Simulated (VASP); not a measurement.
Wanted: the native input for a VASP 6.6.1 run.

- Task: relaxation of cell and atoms
- Functional: PBE
- Potentials or basis: VASP PAW PBE potentials, release 64 (Tm_3, I), 4f in core
- Cutoff: 500 eV
- k mesh: 4 × 4 × 4
- Occupations: gaussian, width 0.2 eV
- Spin: no spin polarisation
- Dipole correction: no
- Further INCAR settings: ALGO = Normal; EDIFF = 1e-07; IBRION = 2; EDIFFG = -0.08; NSW = 36; ISIF = 3

The structure of TmI4 lies in POSCAR:

```
TmI4
1.0
   -2.7820970000      2.7820970000      6.7359329600
    2.7820970000     -2.7820970000      6.7359329600
    2.7820970000      2.7820970000     -6.7359329600
Tm I
1 4
Direct
    0.0000000000      0.0000000000      0.0000000000
    0.3800000000      0.3800000000      0.0000000000
    0.6200000000      0.6200000000      0.0000000000
    0.7500000000      0.2500000000      0.5000000000
    0.2500000000      0.7500000000      0.5000000000
```

The cell was generated, and may not be a known phase.

The input as run:

INCAR

```
SYSTEM = TmI4
PREC = Accurate ; ENCUT = 500
EDIFF = 1E-7 ; ISMEAR = 0
SIGMA = 0.2 ; LREAL = .FALSE.
LASPH = .TRUE. ; NELM = 200
ALGO = Normal ; ISIF = 3
LWAVE = .FALSE. ; LCHARG = .FALSE.
GGA = PE ; IBRION = 2
NSW = 36 ; EDIFFG = -0.08
GGA_COMPAT = .FALSE. ; NELMIN = 4
LMAXMIX = 6
```

KPOINTS

```
regular mesh
0
G
  4 4 4
  0 0 0
```

Potentials or basis: VASP PAW PBE potentials, release 64 (Tm_3, I), 4f in core.

Launch:

```bash
$ cat potpaw_PBE.64/Tm_3/POTCAR potpaw_PBE.64/I/POTCAR > POTCAR
$ mpirun -np 1 vasp_std > vasp.out
```

Results of the run:

```yaml
Relaxed_volume: 46.08 Å³/atom
Relaxed_cell: a = 7.908 Å, b = 7.908 Å, c = 7.908 Å, α = 136.62°, β = 136.62°, γ = 63.03°
Space_group_after_relaxing_to_0.1_Å: I4/mmm (No. 139)
Energy_gained_by_relaxing: 81.8 meV/atom
Ionic_steps: 4
Pressure_after_relaxing: -0.2 GPa
Largest_force_after_relaxing: 0.031 eV/Å
Band_gap_on_the_k_mesh: zero (an odd number of electrons rules out a gap without spin polarisation)
```

Caveat: spin-orbit coupling is left out, which moves the levels of the heavy elements; the 4f electrons are frozen in the core, so they carry no moment and show no levels; an odd number of electrons without spin polarisation forces a metal; a magnetic or distorted state may lie lower; the run has no spin polarisation.

Wall time 4.8 min on 1 thread of AMD EPYC 9R45 96-Core Processor (Zen 5) (shared host), peak memory 0.51 GiB.
